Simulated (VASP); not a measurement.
# MoS2 in VASP: single point with PBEsol+D3(BJ)

Aim: the single point of MoS2 with PBEsol+D3(BJ).

Program: VASP 6.6.1. These are calculated values, not measurements. Logs are shortened: lines on timing, memory, paths and dates and some standing lists are left out, and cuts for length are marked.

## Step 1: The cell of the first run

The cell holds a sheet with vacuum, 3 atoms: a = 3.117 Å, b = 3.117 Å, c = 30.040 Å, α = 90.00°, β = 90.00°, γ = 120.00°.

## Step 2: Single point, PBEsol+D3(BJ)

INCAR reads:

```
PREC = Accurate ; ENCUT = 400
EDIFF = 1E-6 ; ISMEAR = 0
SIGMA = 0.03 ; LREAL = F
LASPH = T ; NELM = 120
ALGO = Normal ; ISIF = 2
LWAVE = F ; LCHARG = F
LDIPOL = T ; IDIPOL = 3
DIPOL = 0.5 0.5 0.285 ; GGA = PS
IVDW = 12 ; NBANDS = 20
GGA_COMPAT = F ; NELMDL = -8
```

KPOINTS reads:

```
Automatic mesh
0
Gamma
  12 12 1
```

POSCAR reads:

```
MoS2
1.0
    3.1167713409      0.0000000000      0.0000000000
   -1.5583856705      2.6992031590      0.0000000000
    0.0000000000      0.0000000000     30.0399999981
S Mo
2 1
Direct
    0.6666666667      0.3333333333      0.2328852210
    0.6666666667      0.3333333333      0.3370215700
    0.3333333333      0.6666666667      0.2849533955
```

Potentials or basis: VASP PAW PBE potentials, release 64 (S, Mo_sv).

Command:

```bash
$ cat potpaw_PBE.64/S/POTCAR potpaw_PBE.64/Mo_sv/POTCAR > POTCAR
$ mpirun -np 1 vasp_std > vasp.out
```

OUTCAR:

```text
PREC = Accurate
   ENCUT = 400
   EDIFF = 1E-6
   ISMEAR = 0
   LREAL = F
   LASPH = T
   NELM = 120
   ISIF = 2
   GGA = PS
   IVDW = 12
   NELMDL = -8
 IVDW          = 12

 ion  position               nearest neighbor table
   1  0.667  0.333  0.233-   3 2.38   3 2.38   3 2.38
   2  0.667  0.333  0.337-   3 2.38   3 2.38   3 2.38
   3  0.333  0.667  0.285-   1 2.38   2 2.38   1 2.38   2 2.38   1 2.38   2 2.38

  LATTYP: Found a hexagonal cell.
 ALAT       =     3.1167713409
 C/A-ratio  =     9.6381789719

  Lattice vectors:

 A1 = (   3.1167713409,   0.0000000000,   0.0000000000)
 A2 = (  -1.5583856705,   2.6992031590,   0.0000000000)
 A3 = (   0.0000000000,   0.0000000000,  30.0399999981)

Analysis of symmetry for initial positions (statically):
=====================================================================
 Subroutine PRICEL returns:
 Original cell was already a primitive cell.

 Routine SETGRP: Setting up the symmetry group for a
 hexagonal supercell.

 Subroutine GETGRP returns: Found 12 space group operations
 (whereof  6 operations were pure point group operations)
 out of a pool of 24 trial point group operations.

The static configuration has the point symmetry C_3v.
 The point group associated with its full space group is D_3h.

Analysis of symmetry for dynamics (positions and initial velocities):
=====================================================================
 Subroutine PRICEL returns:
 Original cell was already a primitive cell.

 Routine SETGRP: Setting up the symmetry group for a
 hexagonal supercell.

 Subroutine GETGRP returns: Found 12 space group operations
 (whereof  6 operations were pure point group operations)
 out of a pool of 24 trial point group operations.

The dynamic configuration has the point symmetry C_3v.
 The point group associated with its full space group is D_3h.

 Subroutine INISYM returns: Found 12 space group operations
 (whereof  6 operations are pure point group operations),
 and found     1 'primitive' translations

----------------------------------------------------------------------------------------

                                     Primitive cell

  volume of cell :     252.7205

  direct lattice vectors                    reciprocal lattice vectors
     3.116771341  0.000000000  0.000000000     0.320844839  0.185239854  0.000000000
    -1.558385671  2.699203159  0.000000000     0.000000000  0.370479709  0.000000000
     0.000000000  0.000000000 30.039999998     0.000000000  0.000000000  0.033288948

  length of vectors
     3.116771341  3.116771341 30.039999998     0.370479709  0.370479709  0.033288948

  position of ions in fractional coordinates (direct lattice)
     0.666666667  0.333333333  0.232885221
     0.666666667  0.333333333  0.337021570
     0.333333333  0.666666667  0.284953395

  ion indices of the primitive-cell ions
   primitive index   ion index
                 1           1
                 2           2
                 3           3

----------------------------------------------------------------------------------------

 KPOINTS: Automatic mesh

Automatic generation of k-mesh.
 Grid dimensions read from file:
 generate k-points for:   12   12    1

 Generating k-lattice:

  Cartesian coordinates                     Fractional coordinates (reciprocal lattice)
     0.026737070  0.015436655  0.000000000     0.083333333  0.000000000  0.000000000
     0.000000000  0.030873309  0.000000000     0.000000000  0.083333333  0.000000000
     0.000000000  0.000000000  0.033288948     0.000000000  0.000000000  1.000000000

  Length of vectors
     0.030873309  0.030873309  0.033288948

  Shift w.r.t. Gamma in fractional coordinates (k-lattice)
     0.000000000  0.000000000  0.000000000

 Subroutine IBZKPT returns following result:
 ===========================================

 Found     19 irreducible k-points:

 Following reciprocal coordinates:
            Coordinates               Weight
  0.000000  0.000000  0.000000      1.000000
  0.083333 -0.000000  0.000000      6.000000
  0.166667  0.000000  0.000000      6.000000
  0.250000 -0.000000  0.000000      6.000000
  0.333333  0.000000  0.000000      6.000000
  0.416667 -0.000000  0.000000      6.000000
[... 11 lines left out ...]
  0.333333  0.250000  0.000000     12.000000
  0.333333  0.333333  0.000000      2.000000
   k-points           NKPTS =     19   k-points in BZ     NKDIM =     19   number of bands    NBANDS=     20
   number of dos      NEDOS =    301   number of ions     NIONS =      3
   total plane-waves  NPLWV =  78400
   dimension x,y,z NGX =    20 NGY =   20 NGZ =  196
   dimension x,y,z NGXF=    40 NGYF=   40 NGZF=  392
   ions per type =               2   1
   NGX,Y,Z   is equivalent  to a cutoff of  10.67, 10.67, 10.85 a.u.
   NGXF,Y,Z  is equivalent  to a cutoff of  21.34, 21.34, 21.69 a.u.
 SYSTEM =  unknown system
   PREC   = accura    normal or accurate (medium, high low for compatibility)
   ISTART =      0    job   : 0-new  1-cont  2-samecut
   ICHARG =      2    charge: 1-file 2-atom 10-const
   ISPIN  =      1    spin polarized calculation?
   LNONCOLLINEAR =      F non collinear calculations
   LSORBIT =      F    spin-orbit coupling
   LASPH  =      T    aspherical Exc in radial PAW
   ENCUT  =  400.0 eV  29.40 Ry    5.42 a.u.   5.08  5.08 48.99*2*pi/ulx,y,z
   NELM   =    120;   NELMIN=  2; NELMDL= -8     # of ELM steps
   EDIFF  = 0.1E-05   stopping-criterion for ELM
   LREAL  =      F    real-space projection
   EDIFFG = 0.1E-04   stopping-criterion for IOM
   NSW    =      0    number of steps for IOM
   IBRION =     -1    ionic relax: 0-MD 1-quasi-New 2-CG
   NFREE  =      0    steps in history (QN), initial steepest desc. (CG)
   ISIF   =      2    stress and relaxation
   ISYM   =      2    0-nonsym 1-usesym 2-fastsym
   POTIM  = 0.5000    time-step for ionic-motion
   TEBEG  =    0.0;   TEEND  =   0.0 temperature during run
   PSTRESS=    0.0 pullay stress
   NELECT =      26.0000    total number of electrons
   NUPDOWN=      -1.0000    fix difference up-down
   EMIN   =  10.00;   EMAX   =-10.00  energy-range for DOS
   EFERMI =   0.00;   METHOD = LEGACY
   ISMEAR =     0;   SIGMA  =   0.03  broadening in eV -4-tet -1-fermi 0-gaus
   EFERMI_NEDOS =   21; number of points for ismear=-14 and -15
   IALGO  =     38    algorithm
   IMIX   =      4    mixing-type and parameters
     AMIX     =   0.40;   BMIX     =  1.00
     AMIX_MAG =   1.60;   BMIX_MAG =  1.00
  volume/ion in A,a.u.               =      84.24       568.48
  Fermi-wavevector in a.u.,A,eV,Ry     =   0.767101  1.449610  8.006263  0.588444
  Thomas-Fermi vector in A             =   1.867584
   LORBIT       =      0    0 simple, 1 ext, 2 COOP (PROOUT), +10 PAW based schemes
   GGA     = PS    functional components
   LHFCALC =     F    Hartree Fock is set to
   AEXX    =    0.0000 exact exchange contribution
   IVDW    =    12    specifies the selected vdW correction
   LEPSILON=     F    determine dielectric tensor
   LRPA    =     F    only Hartree local field effects (RPA)
 non-spin polarized calculation
 Gauss-broadening in eV      SIGMA  =   0.03
  energy-cutoff  :      400.00
  volume of cell :      252.72
 maximum number of plane-waves:      4627
   NGX = 11   NGY = 11   NGZ = 97

 dipolmoment           0.000000      0.000000     -0.000006 electrons x Angstroem

 number of electron      26.0000002 magnetization

 dipolmoment           0.000000      0.000000      0.000003 electrons x Angstroem

 Free energy of the ion-electron system (eV)
  ---------------------------------------------------
  ext. energy  EPLUGINS =         0.00000000
  ---------------------------------------------------
  free energy    TOTEN  =       -23.41704952 eV

  energy without entropy =      -23.41704952  energy(sigma->0) =      -23.41704952

 E-fermi :  -2.8931     XC(G=0):  -2.6212

 val. band max:       -3.2266843415   @ k =   0.3333   0.3333   0.0000
 cond. band min:      -1.3255077812   @ k =   0.3333   0.3333   0.0000
 fundamental gap:      1.9011765604
 Fermi energy:        -2.8931408279

 k-point     1 :       0.0000    0.0000    0.0000
  band No.  band energies     occupation
      1     -63.9052      2.00000
      2     -38.1389      2.00000
      3     -37.8422      2.00000
      4     -37.8422      2.00000
      5     -17.5328      2.00000
      6     -16.1749      2.00000
[... 12 lines left out ...]
     19       2.3773      0.00000
     20       2.7446      0.00000

 k-point     2 :       0.0833   -0.0000    0.0000
  band No.  band energies     occupation
      1     -63.9018      2.00000
      2     -38.1325      2.00000
      3     -37.8744      2.00000
      4     -37.8494      2.00000
      5     -17.4194      2.00000
      6     -16.1278      2.00000
[... 12 lines left out ...]
     19       2.5196      0.00000
     20       2.8950      0.00000

 k-point     3 :       0.1667    0.0000    0.0000
  band No.  band energies     occupation
      1     -63.8927      2.00000
      2     -38.1150      2.00000
      3     -37.9619      2.00000
      4     -37.8693      2.00000
      5     -17.0965      2.00000
      6     -15.9938      2.00000
[... 12 lines left out ...]
     19       2.9361      0.00000
     20       3.3248      0.00000

 k-point     4 :       0.2500   -0.0000    0.0000
  band No.  band energies     occupation
      1     -63.8801      2.00000
      2     -38.0909      2.00000
      3     -38.0797      2.00000
      4     -37.8962      2.00000
      5     -16.6157      2.00000
      6     -15.7959      2.00000
[... 314 lines left out ...]
 k-point    18 :       0.3333    0.2500    0.0000
  band No.  band energies     occupation
      1     -63.8503      2.00000
      2     -38.2289      2.00000
      3     -38.0861      2.00000
      4     -38.0339      2.00000
      5     -15.2001      2.00000
      6     -15.1869      2.00000
[... 12 lines left out ...]
     19       5.0969      0.00000
     20       6.1654      0.00000

 k-point    19 :       0.3333    0.3333    0.0000
  band No.  band energies     occupation
      1     -63.8486      2.00000
      2     -38.1935      2.00000
      3     -38.1411      2.00000
      4     -38.0306      2.00000
      5     -15.1381      2.00000
      6     -15.1084      2.00000
[... 12 lines left out ...]
     19       4.3906      0.00000
     20       6.4561      0.00000

------------------------ aborting loop because EDIFF is reached ----------------------------------------

 vacuum level on the upper side and lower side of the slab       (xc-potential included)        -0.007        -0.008

 Edisp (eV)   -0.74972

 E8    (eV) :    -0.4918

  FORCE on cell =-STRESS in cart. coord.  units (eV):
  Direction    XX          YY          ZZ          XY          YZ          ZX
  --------------------------------------------------------------------------------------
  -------------------------------------------------------------------------------------
  Total      -0.08777    -0.08777    -0.10952     0.00000     0.00000     0.00000
  in kB      -0.55646    -0.55646    -0.69433     0.00000     0.00000     0.00000
  external pressure =       -0.60 kB  Pullay stress =        0.00 kB

 VOLUME and BASIS-vectors are now :
 -----------------------------------------------------------------------------
  energy-cutoff  :      400.00
  volume of cell :      252.72
      direct lattice vectors                 reciprocal lattice vectors
     3.116771341  0.000000000  0.000000000     0.320844839  0.185239854  0.000000000
    -1.558385671  2.699203159  0.000000000     0.000000000  0.370479709  0.000000000
     0.000000000  0.000000000 30.039999998     0.000000000  0.000000000  0.033288948

 POSITION                                       TOTAL-FORCE (eV/Angst)
 -----------------------------------------------------------------------------------
      1.55839      0.89973      6.99587         0.000000     -0.000000     -0.001880
      1.55839      0.89973     10.12413         0.000000     -0.000000      0.001880
     -0.00000      1.79947      8.56000        -0.000000      0.000000      0.000000
 -----------------------------------------------------------------------------------
    total drift:                                0.000001     -0.000001      0.000044

  FREE ENERGIE OF THE ION-ELECTRON SYSTEM (eV)
  ---------------------------------------------------
  free  energy   TOTEN  =       -24.1667647281 eV

  energy  without entropy=      -24.1667647281  energy(sigma->0) =      -24.16676473

 vacuum level on the upper side and lower side of the slab         2.673         2.673
```

Wall time 71 s (1 thread of Intel Xeon (Emerald Rapids), shared host); peak memory 0.3 GiB.

Results:

| Quantity | Value |
| --- | --- |
| Free energy | -24.1668 eV |
| Band gap on the k mesh | 1.90 eV |
| Dispersion energy per atom | -0.250 eV |

Levels at points of the mesh, in eV from the valence-band top:
```tsv
k point	band 10	band 11	band 12	band 13	band 14	band 15	band 16	band 17
(0.00, 0.00, 0.00)	-1.95	-1.42	-1.42	-0.17	2.95	2.95	3.21	3.21
(0.50, 0.00, 0.00)	-3.20	-2.01	-0.83	-0.68	2.50	2.98	3.98	4.53
```

Caveat: the PAW data sets were made with another functional, which shifts forces and pressure a little.
